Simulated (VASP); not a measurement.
**GaSb: single point with PBE+D3(BJ)**

System: GaSb, a slab with vacuum.

```xyz
4
Lattice="4.3492 0.0000 0.0000 -2.1746 3.7665 0.0000 0.0000 0.0000 18.9103" Properties=species:S:1:pos:R:3 pbc="T T T"
Ga    0.0000    2.5110    5.2051
Ga    5.0740    2.9295   10.2603
Sb    2.1746    1.2555    4.5000
Sb    2.8994    4.1850    9.5551
```

This cell differs from its parent crystal: layers slid over each other.

```json
{"Program": "VASP 6.6.1", "Task": "single point", "Functional": "PBE", "Dispersion": "D3(BJ)", "Potentials or basis": "VASP PAW PBE potentials, release 64 (Ga_d, Sb)", "Cutoff": "400 eV", "k mesh": "6 × 6 × 1", "Occupations": "gaussian, width 0.05 eV", "Spin": "no spin polarisation", "Dipole correction": "yes", "Further INCAR settings": "ALGO = Normal; EDIFF = 1e-06; NBANDS = 26; NELMDL = -8"}
```

| Quantity | Value |
| --- | --- |
| Largest force | 0.127 eV/Å |
| Band gap on the k mesh | 0.43 eV |
| Dispersion energy per atom | -0.176 eV |

Forces on the atoms (eV/Å):
```
Ga  -0.005 -0.003  0.103
Ga   0.006  0.004  0.002
Sb   0.012  0.007  0.022
Sb  -0.013 -0.007 -0.126
```

Levels at points of the mesh, in eV from the valence-band top:
```csv
k point,band 14,band 15,band 16,band 17,band 18,band 19,band 20,band 21,band 22,band 23
"(0.00, 0.00, 0.00)",-2.43,-0.48,-0.48,0.00,0.00,0.43,0.92,2.36,3.53,3.73
"(0.50, 0.00, 0.00)",-5.74,-1.82,-1.34,-1.12,-0.55,0.75,1.30,1.84,2.35,5.07
"(0.00, 0.50, 0.00)",-5.74,-1.82,-1.34,-1.09,-0.61,0.81,1.26,1.83,2.31,5.25
```

Run time: 2.5 min on 1 thread of Intel(R) Xeon(R) Processor (Emerald Rapids) (shared host), peak memory 0.32 GiB.

Caveat: the cell differs from its parent crystal (layers slid over each other); semilocal functionals underestimate gaps, and a narrow one can read as zero; spin-orbit coupling is left out, which moves the levels of the heavy elements.
